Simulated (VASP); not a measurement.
Input of a VASP 6.6.1 run:

Contents of INCAR:

```
SYSTEM = Li2Cd
  ALGO = Normal
  EDIFF = 1E-6
  ENCUT = 750
  GGA = PE
  GGA_COMPAT = .FALSE.
  ISIF = 2
  ISMEAR = 0
  LASPH = .TRUE.
  LCHARG = .FALSE.
  LREAL = .FALSE.
  LWAVE = .FALSE.
  NBANDS = 48
  NELM = 120
  PREC = Accurate
  SIGMA = 0.1
```

File KPOINTS:

```
k-points
0
G
  6 6 6
  0 0 0
```

File POSCAR:

```
Li2Cd
1.0
    0.0000000000      5.0380873313      5.0380873313
    5.0380873313      0.0000000000      5.0380873313
    5.0380873313      5.0380873313      0.0000000000
Li Cd
8 4
Direct
    0.8976184476      0.8976184476      0.8976184476
    0.8976184476      0.8976184476      0.3071446571
    0.8976184476      0.3071446571      0.8976184476
    0.3523815524      0.3523815524      0.9428553429
    0.3523815524      0.3523815524      0.3523815524
    0.3071446571      0.8976184476      0.8976184476
    0.3523815524      0.9428553429      0.3523815524
    0.9428553429      0.3523815524      0.3523815524
    0.6250000000      0.6250000000      0.6250000000
    0.6250000000      0.6250000000      0.1250000000
    0.6250000000      0.1250000000      0.6250000000
    0.1250000000      0.6250000000      0.6250000000
```

Potentials or basis: VASP PAW PBE potentials, release 64 (Li_sv, Cd).

The run is started by

```sh
$ cat potpaw_PBE.64/Li_sv/POTCAR potpaw_PBE.64/Cd/POTCAR > POTCAR
$ mpirun -np 1 vasp_std > vasp.out
```

(1) Estimate the pressure.

(2) What does it give for the band gap on the k mesh?

Answers

(1) -0.1 GPa.

(2) zero (bands 36 and 37 overlap by 1.46 eV).

Run time: the PBE single point behind this (12 atoms in its input) needed 9.5 min of wall time on one MPI rank of virtual AMD Turin. The host was shared with other jobs, which can slow a run.
